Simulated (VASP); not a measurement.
# Ta (Im-3m) in VASP: single point with r2SCAN

Aim: the single point of Ta with r2SCAN.

Everything below comes from runs of VASP 6.6.1. Logs are shortened: lines on timing, memory, paths and dates and some standing lists are left out, and cuts for length are marked.

## Step 1: The cell of the first run

The structure is cubic, space group Im-3m (No. 229). Conventional cell: a = 3.307 Å, b = 3.307 Å, c = 3.307 Å, α = 90.00°, β = 90.00°, γ = 90.00°. Ta (site symmetry m-3m) has 14 Ta at 2.86 to 3.31 Å within 3.8 Å.

## Step 2: Single point, r2SCAN

POSCAR reads:

```
Ta
1.0
   -1.6535075336      1.6535075336      1.6535075336
    1.6535075336     -1.6535075336      1.6535075336
    1.6535075336      1.6535075336     -1.6535075336
Ta
1
Direct
    0.0000000000      0.0000000000      0.0000000000
```

INCAR.step1 reads:

```
SYSTEM = Ta
PREC = Accurate
ENCUT = 550
ISMEAR = -1
SIGMA = 0.1
LREAL = .FALSE.
LASPH = .TRUE.
NELM = 120
NBANDS = 12
GGA = PE
ALGO = Normal
EDIFF = 1E-5
LWAVE = .TRUE.
LCHARG = .FALSE.
GGA_COMPAT = .FALSE.
```

INCAR.step2 reads:

```
SYSTEM = Ta
PREC = Accurate
ENCUT = 550
EDIFF = 1E-6
ISMEAR = -1
SIGMA = 0.1
LREAL = .FALSE.
LASPH = .TRUE.
NELM = 120
ALGO = Normal
ISIF = 2
LWAVE = .FALSE.
LCHARG = .FALSE.
METAGGA = R2SCAN
LMIXTAU = .TRUE.
NBANDS = 12
ISTART = 1
GGA_COMPAT = .FALSE.
```

KPOINTS reads:

```
regular mesh
0
G
  13 13 13
  0 0 0
```

Potentials or basis: VASP PAW PBE potentials, release 64 (Ta_pv).

Run with:

```
$ cat potpaw_PBE.64/Ta_pv/POTCAR > POTCAR
$ cp INCAR.step1 INCAR
$ mpirun -np 1 vasp_std > vasp.out
$ cp INCAR.step2 INCAR
$ mpirun -np 1 vasp_std > vasp.out
```

OUTCAR:

```text
SYSTEM = Ta
   PREC = Accurate
   ENCUT = 550
   EDIFF = 1E-6
   ISMEAR = -1
   LREAL = .FALSE.
   LASPH = .TRUE.
   NELM = 120
   ISIF = 2
   METAGGA = R2SCAN
   ISTART = 1

 ion  position               nearest neighbor table
   1  0.000  0.000  0.000-

  LATTYP: Found a body centered cubic cell.
 ALAT       =     3.3070150672

  Lattice vectors:

 A1 = (  -1.6535075336,   1.6535075336,   1.6535075336)
 A2 = (   1.6535075336,  -1.6535075336,   1.6535075336)
 A3 = (   1.6535075336,   1.6535075336,  -1.6535075336)

Analysis of symmetry for initial positions (statically):
=====================================================================
 Subroutine PRICEL returns:
 Original cell was already a primitive cell.

 Routine SETGRP: Setting up the symmetry group for a
 body centered cubic supercell.

 Subroutine GETGRP returns: Found 48 space group operations
 (whereof 48 operations were pure point group operations)
 out of a pool of 48 trial point group operations.

The static configuration has the point symmetry O_h .

Analysis of symmetry for dynamics (positions and initial velocities):
=====================================================================
 Subroutine PRICEL returns:
 Original cell was already a primitive cell.

 Routine SETGRP: Setting up the symmetry group for a
 body centered cubic supercell.

 Subroutine GETGRP returns: Found 48 space group operations
 (whereof 48 operations were pure point group operations)
 out of a pool of 48 trial point group operations.

The dynamic configuration has the point symmetry O_h .

 Subroutine INISYM returns: Found 48 space group operations
 (whereof 48 operations are pure point group operations),
 and found     1 'primitive' translations

----------------------------------------------------------------------------------------

                                     Primitive cell

  volume of cell :      18.0833

  direct lattice vectors                    reciprocal lattice vectors
    -1.653507534  1.653507534  1.653507534     0.000000000  0.302387494  0.302387494
     1.653507534 -1.653507534  1.653507534     0.302387494  0.000000000  0.302387494
     1.653507534  1.653507534 -1.653507534     0.302387494  0.302387494  0.000000000

  length of vectors
     2.863959059  2.863959059  2.863959059     0.427640496  0.427640496  0.427640496

  position of ions in fractional coordinates (direct lattice)
     0.000000000  0.000000000  0.000000000

  ion indices of the primitive-cell ions
   primitive index   ion index
                 1           1

----------------------------------------------------------------------------------------

 KPOINTS: regular mesh

Automatic generation of k-mesh.
 Grid dimensions read from file:
 generate k-points for:   13   13   13

 Generating k-lattice:

  Cartesian coordinates                     Fractional coordinates (reciprocal lattice)
     0.000000000  0.023260576  0.023260576     0.076923077  0.000000000  0.000000000
     0.023260576  0.000000000  0.023260576     0.000000000  0.076923077  0.000000000
     0.023260576  0.023260576  0.000000000     0.000000000  0.000000000  0.076923077

  Length of vectors
     0.032895423  0.032895423  0.032895423

  Shift w.r.t. Gamma in fractional coordinates (k-lattice)
     0.000000000  0.000000000  0.000000000

 Subroutine IBZKPT returns following result:
 ===========================================

 Found     84 irreducible k-points:

 Following reciprocal coordinates:
            Coordinates               Weight
  0.000000  0.000000  0.000000      1.000000
  0.076923  0.000000  0.000000     12.000000
  0.153846  0.000000  0.000000     12.000000
  0.230769  0.000000  0.000000     12.000000
  0.307692  0.000000  0.000000     12.000000
  0.384615  0.000000  0.000000     12.000000
[... 16 lines left out ...]
  0.153846  0.076923  0.076923     24.000000
  0.230769  0.076923  0.076923     24.000000
 [... further k-points ...]
   k-points           NKPTS =     84   k-points in BZ     NKDIM =     84   number of bands    NBANDS=     12
   number of dos      NEDOS =    301   number of ions     NIONS =      1
   total plane-waves  NPLWV =  13824
   dimension x,y,z NGX =    24 NGY =   24 NGZ =   24
   dimension x,y,z NGXF=    48 NGYF=   48 NGZF=   48
   ions per type =               1
   NGX,Y,Z   is equivalent  to a cutoff of  13.93, 13.93, 13.93 a.u.
   NGXF,Y,Z  is equivalent  to a cutoff of  27.86, 27.86, 27.86 a.u.
 SYSTEM =  Ta
   PREC   = accura    normal or accurate (medium, high low for compatibility)
   ISTART =      1    job   : 0-new  1-cont  2-samecut
   ICHARG =      0    charge: 1-file 2-atom 10-const
   ISPIN  =      1    spin polarized calculation?
   LNONCOLLINEAR =      F non collinear calculations
   LSORBIT =      F    spin-orbit coupling
   LASPH  =      T    aspherical Exc in radial PAW
   ENCUT  =  550.0 eV  40.42 Ry    6.36 a.u.   5.48  5.48  5.48*2*pi/ulx,y,z
   NELM   =    120;   NELMIN=  2; NELMDL=  0     # of ELM steps
   EDIFF  = 0.1E-05   stopping-criterion for ELM
   LREAL  =      F    real-space projection
   EDIFFG = 0.1E-04   stopping-criterion for IOM
   NSW    =      0    number of steps for IOM
   IBRION =     -1    ionic relax: 0-MD 1-quasi-New 2-CG
   NFREE  =      0    steps in history (QN), initial steepest desc. (CG)
   ISIF   =      2    stress and relaxation
   ISYM   =      2    0-nonsym 1-usesym 2-fastsym
   POTIM  = 0.5000    time-step for ionic-motion
   TEBEG  =    0.0;   TEEND  =   0.0 temperature during run
   PSTRESS=    0.0 pullay stress
   NELECT =      11.0000    total number of electrons
   NUPDOWN=      -1.0000    fix difference up-down
   EMIN   =  10.00;   EMAX   =-10.00  energy-range for DOS
   EFERMI =   0.00;   METHOD = LEGACY
   ISMEAR =    -1;   SIGMA  =   0.10  broadening in eV -4-tet -1-fermi 0-gaus
   EFERMI_NEDOS =   21; number of points for ismear=-14 and -15
   IALGO  =     38    algorithm
   IMIX   =      4    mixing-type and parameters
     AMIX     =   0.40;   BMIX     =  1.00
     AMIX_MAG =   1.60;   BMIX_MAG =  1.00
  volume/ion in A,a.u.               =      18.08       122.03
  Fermi-wavevector in a.u.,A,eV,Ry     =   1.387116  2.621270 26.178857  1.924092
  Thomas-Fermi vector in A             =   2.511368
   LORBIT       =      0    0 simple, 1 ext, 2 COOP (PROOUT), +10 PAW based schemes
   METAGGA = R2SCAN    functional components
   LHFCALC =     F    Hartree Fock is set to
   AEXX    =    0.0000 exact exchange contribution
   IVDW    =     0    specifies the selected vdW correction
   LEPSILON=     F    determine dielectric tensor
   LRPA    =     F    only Hartree local field effects (RPA)
 non-spin polarized calculation
  energy-cutoff  :      550.00
  volume of cell :       18.08
 maximum number of plane-waves:       546
 NGX is ok and might be reduce to    24

 number of electron      11.0000002 magnetization

 Free energy of the ion-electron system (eV)
  ---------------------------------------------------
  ext. energy  EPLUGINS =         0.00000000
  ---------------------------------------------------
  free energy    TOTEN  =       -48.60212635 eV

  energy without entropy =      -48.56124169  energy(sigma->0) =      -48.58168402

 E-fermi :   5.2928     XC(G=0): -13.7484

 val. band max:        5.2664823219   @ k =  -0.3846   0.4615   0.1538
 cond. band min:       5.3189292114   @ k =  -0.3846   0.3846   0.0769
 fundamental gap:      0.0524468895
 Fermi energy:         5.2927540276

 k-point     1 :       0.0000    0.0000    0.0000
  band No.  band energies     occupation
      1     -28.9455      2.00000
      2     -28.9455      2.00000
      3     -28.9455      2.00000
      4      -3.0215      2.00000
      5       6.1338      0.00045
      6       6.1338      0.00045
      7       6.1338      0.00045
      8       9.6106      0.00000
      9       9.6106      0.00000
     10      17.3840      0.00000
     11      21.0509      0.00000
     12      21.0509      0.00000

 k-point     2 :       0.0769    0.0000    0.0000
  band No.  band energies     occupation
      1     -29.0215      2.00000
      2     -28.9686      2.00000
      3     -28.9459      2.00000
      4      -2.7478      2.00000
      5       5.9544      0.00267
      6       6.0737      0.00081
      7       6.4004      0.00003
      8       9.3313      0.00000
      9       9.6099      0.00000
     10      17.3840      0.00000
     11      21.2900      0.00000
     12      21.5323      0.00000

 k-point     3 :       0.1538    0.0000    0.0000
  band No.  band energies     occupation
      1     -29.2278      2.00000
      2     -29.0322      2.00000
      3     -28.9471      2.00000
      4      -1.9815      2.00000
      5       5.4949      0.23398
      6       5.7969      0.01285
      7       7.1839      0.00000
      8       8.9240      0.00000
      9       9.6359      0.00000
     10      17.3839      0.00000
     11      21.7356      0.00000
     12      22.8891      0.00000
[... 286 lines left out ...]
 k-point    23 :       0.1538    0.0769    0.0769
  band No.  band energies     occupation
      1     -29.6000      2.00000
      2     -29.0929      2.00000
      3     -29.0054      2.00000
      4      -0.4477      2.00000
      5       4.6806      1.99562
      6       4.7829      1.98786
      7       9.1862      0.00000
      8       9.4223      0.00000
      9       9.6965      0.00000
     10      17.3835      0.00000
     11      22.1249      0.00000
     12      22.9938      0.00000

 k-point    24 :       0.2308    0.0769    0.0769
  band No.  band energies     occupation
      1     -29.8211      2.00000
      2     -29.2115      2.00000
      3     -29.0128      2.00000
      4       0.6199      2.00000
      5       4.1932      1.99997
      6       4.5859      1.99830
      7       9.3833      0.00000
      8      10.0387      0.00000
      9      11.0836      0.00000
     10      17.3824      0.00000
     11      20.6841      0.00000
     12      20.8832      0.00000

 [... further k-points ...]

------------------------ aborting loop because EDIFF is reached ----------------------------------------

  FORCE on cell =-STRESS in cart. coord.  units (eV):
  Direction    XX          YY          ZZ          XY          YZ          ZX
  --------------------------------------------------------------------------------------
  -------------------------------------------------------------------------------------
  Total        0.0632275      0.0632275      0.0632275      0.0000000      0.0000000      0.0000000
  in kB        5.6019319      5.6019319      5.6019319      0.0000000      0.0000000      0.0000000
  external PRESSURE =       5.6019319 kB  Pullay stress =       0.0000000 kB

 VOLUME and BASIS-vectors are now :
 -----------------------------------------------------------------------------
  energy-cutoff  :      550.00
  volume of cell :       18.08
      direct lattice vectors                 reciprocal lattice vectors
    -1.653507534  1.653507534  1.653507534     0.000000000  0.302387494  0.302387494
     1.653507534 -1.653507534  1.653507534     0.302387494  0.000000000  0.302387494
     1.653507534  1.653507534 -1.653507534     0.302387494  0.302387494  0.000000000

 POSITION                                       TOTAL-FORCE (eV/Angst)
 -----------------------------------------------------------------------------------
      0.00000      0.00000      0.00000         0.000000     -0.000000     -0.000000
 -----------------------------------------------------------------------------------
    total drift:                                0.000000      0.000000     -0.000000

  FREE ENERGIE OF THE ION-ELECTRON SYSTEM (eV)
  ---------------------------------------------------
  free  energy   TOTEN  =       -48.6021263531 eV

  energy  without entropy=      -48.5612416856  energy(sigma->0) =      -48.58168402
```

It took 42 s on 1 thread of Intel Xeon (Emerald Rapids), shared host; peak memory 0.16 GiB.

What came out:

- Free energy: -48.6021 eV
- Pressure: 0.6 GPa
- Band gap on the k mesh: zero (an odd number of electrons rules out a gap without spin polarisation)

Caveat: the PAW data sets were made with another functional, which shifts forces and pressure a little; spin-orbit coupling is left out, which moves the levels of the heavy elements.

The gap in the log of VASP goes by the Fermi energy; the results here count the filled bands.